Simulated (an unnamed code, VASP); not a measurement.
# Two plane-wave programs on Ti3Al

```
Ti Al
1.0
     2.88707    0.00000    0.00000
    -1.44354    2.50028    0.00000
     0.00000    0.00000    9.68180
Ti Al
3 1
Direct
  0.66667 0.33333 0.00000
  0.33333 0.66667 0.75117
  0.33333 0.66667 0.24883
  0.66667 0.33333 0.50000
```

Alike in both runs: task single point; functional PBEsol; k mesh 18 × 18 × 6; occupations gaussian, width 0.15 eV; no spin polarisation.

|  | VASP | unnamed code |
| --- | --- | --- |
| version | VASP 6.6.1 | unnamed code |
| potentials or method | VASP PAW PBE potentials, release 64 (Ti_sv, Al) | scalar-relativistic, plane waves, PAW |
| plane-wave cutoff (eV) | 520 | 520 |
| valence electrons in the cell | 39 | 39 |

```csv
,VASP,unnamed code,unnamed code less VASP
gap on the k mesh at the Fermi level (eV),none,none,-
pressure (GPa),-5.7,-5.7,+0.08
"traceless stress, the component that is largest in VASP (GPa)",-5.54,-5.59,-0.055
rms of the force components (eV/Å),0.040,0.043,+0.0031
```

VASP's potentials were made for PBE, not for PBEsol, and the unnamed code warns of the same on its side. Atom by atom the forces differ by 0.003 eV/Å (rms over components). A gap of «none» marks a metal or a gap that the smearing closes.

Cost of the runs:

|  | VASP | unnamed code |
| --- | --- | --- |
| wall time | not given | 35 s |
| run on | 1 core | 2 threads |
| processor | Intel Xeon Platinum 8375C (Ice Lake) | Arm Neoverse N1 |
| launch command | `mpirun -np 1 vasp_std > vasp.out` | `dft run input.yaml --threads 2 --pin off --max-ram 4096MiB --backend cpu --events-out ev --progress --plain --runs-dir out` |

Each run was timed once on a host shared with other jobs, which can slow it. A run may also have computed things that aren't shown. The unnamed code was a development build. These times show the scale of the cost.
